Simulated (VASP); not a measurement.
The system is Hf.

```
Hf
1.0
     3.19670    0.00000    0.00000
    -1.59835    2.76842    0.00000
     0.00000    0.00000    5.05780
Hf
2
Direct
  0.33333 0.66667 0.25000
  0.66667 0.33333 0.75000
```

* Program: VASP 6.6.1
* Task: relaxation of cell and atoms
* Functional: PBEsol
* Potentials or basis: VASP PAW PBE potentials, release 64 (Hf_pv)
* Cutoff: 500 eV
* k mesh: 12 × 12 × 7
* Occupations: fermi-dirac, width 0.05 eV
* Spin: no spin polarisation

At the start: pressure -4.1 GPa; volume 22.38 Å³/atom.

Problem. Where does the relaxation end?

Solution. Over 3 steps the energy falls by 11.0 meV/atom and the volume is 21.55 Å³/atom (-3.7 %); space group P6_3/mmc (No. 194, to 0.1 Å) before and after.

The path:
```csv
step,energy change (eV),largest force (eV/Å),pressure (GPa),volume (Å³)
1,0.0000,0.0000,-4.11,44.76
2,0.0118,0.0000,5.77,41.15
3,-0.0220,0.0000,-0.04,43.11
```

Final structure:
```cif
data_structure
_symmetry_space_group_name_H-M 'P 1'
_symmetry_Int_Tables_number 1
_cell_length_a 3.1576
_cell_length_b 3.1576
_cell_length_c 4.9925
_cell_angle_alpha 90.000
_cell_angle_beta 90.000
_cell_angle_gamma 120.000
_cell_volume 43.11
loop_
_atom_site_label
_atom_site_type_symbol
_atom_site_fract_x
_atom_site_fract_y
_atom_site_fract_z
_atom_site_occupancy
Hf1 Hf 0.33333 0.66667 0.25000 1
Hf2 Hf 0.66667 0.33333 0.75000 1
```

Caveat: the PAW data sets were made with another functional, which shifts forces and pressure a little.

Time and hardware: the PBEsol cell relaxation behind this (2 atoms in its input) needed 1.7 min (wall time) on one MPI rank of Intel Xeon 8481C. The command was `mpirun -np 1 vasp_std > vasp.out`. The host was shared, so the time is rough.
